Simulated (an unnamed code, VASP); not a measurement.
Two plane-wave programs on RePt2

POSCAR

```
RePt2
1.0
    0.0000000000      0.0000000000      3.9077452200
    2.7429078200      0.0000000000      0.0000000000
    1.3714539100      4.1113671800     -1.9538721100
Re Pt
1 2
Direct
    0.0000000000      0.0000000000      0.0000000000
    0.3530000000      0.6470000000      0.7060000000
    0.6470000000      0.3530000000      0.2940000000
```

The input INCAR.step1:

```
PREC = Accurate
ENCUT = 520
ISMEAR = 0
SIGMA = 0.0901
LREAL = False
LASPH = True
NELM = 100
NBANDS = 20
GGA = PE
ALGO = Normal
EDIFF = 1E-4
LWAVE = True
LCHARG = False
```

INCAR.step2

```
PREC = Accurate
ENCUT = 520
EDIFF = 1E-6
ISMEAR = 0
SIGMA = 0.0901
LREAL = False
LASPH = True
NELM = 100
ALGO = Normal
ISIF = 2
LWAVE = False
LCHARG = False
METAGGA = R2SCAN
LMIXTAU = True
NBANDS = 20
ISTART = 1
```

The input KPOINTS:

```
Automatic mesh
0
Gamma
  7 7 7
```

Input for the unnamed code:

```yaml
crystal:
  lattice:
    - [0.0, 0.0, 3.90774522]
    - [2.74290782, 0.0, 0.0]
    - [1.37145391, 4.11136718, -1.95387211]
  atoms:
    - { symbol: Re, position: [0.0, 0.0, 0.0] }
    - { symbol: Pt, position: [0.353, 0.647, 0.706] }
    - { symbol: Pt, position: [0.647, 0.353, 0.294] }
  symmetry: { tolerance: 0.0003 }
kpoints:
  mp_grid: { grid: [7, 7, 7], shift: [0, 0, 0] }
magnetization:
  spin_polarized: false
scf:
  occupations: { method: gaussian, width: 0.0901 }
hamiltonian:
  pseudopotentials: { kind: paw }
  xc: r2scan
basis:
  ecutwfc: 500
output:
  forces: true
  stress: true
  eigenvalues: true
  write_density: true
  write_potential: true
  elf: true
  volumetric_format: npy
```

Alike in both runs: task single point; functional r2SCAN; k mesh 7 × 7 × 7; occupations gaussian, width 0.0901 eV; no spin polarisation.

```csv
,VASP,unnamed code
version,VASP 6.6.1,unnamed code
potentials or method,"VASP PAW PBE potentials, release 64 (Re, Pt)",PAW plane waves
plane-wave cutoff (eV),520,500
valence electrons in the cell,27,51
```

```csv
,VASP,unnamed code,unnamed code less VASP
gap on the k mesh at the Fermi level (eV),none,none,-
pressure (GPa),14.7,13.9,-0.80
"traceless stress, the component that is largest in VASP (GPa)",11.95,11.94,-0.004
rms of the force components (eV/Å),2.234,2.213,-0.0207
```

VASP's potentials were made for PBE, not for r2SCAN. Atom by atom the forces differ by 0.021 eV/Å (rms over components). A gap of «none» marks a metal or a gap that the smearing closes. VASP's potentials hold 27 valence electrons a cell and the unnamed code's 51, so a difference there can come from the potentials and not from the codes. The unnamed code's warnings: structure snapped to symmetry.

Neither program's run includes spin-orbit coupling.

Time and hardware:

|  | unnamed code | VASP |
| --- | --- | --- |
| wall time | 13 s | not given |
| run on | 1 thread | 1 core |
| processor | Intel Xeon 6975P-C (Granite Rapids) | Intel Xeon Platinum 8259CL (Skylake/Cascade Lake) |
| launch command | `dft run input.yaml --threads 1 --pin off --max-ram 2560MiB --backend cpu --events-out ev --progress --plain --runs-dir out` | `mpirun -np 1 vasp_std > vasp.out` |

Each run was timed once on a host shared with other jobs, which can slow it. A time includes anything else that the run computed. The unnamed code was a development build. These times show the scale of the cost.
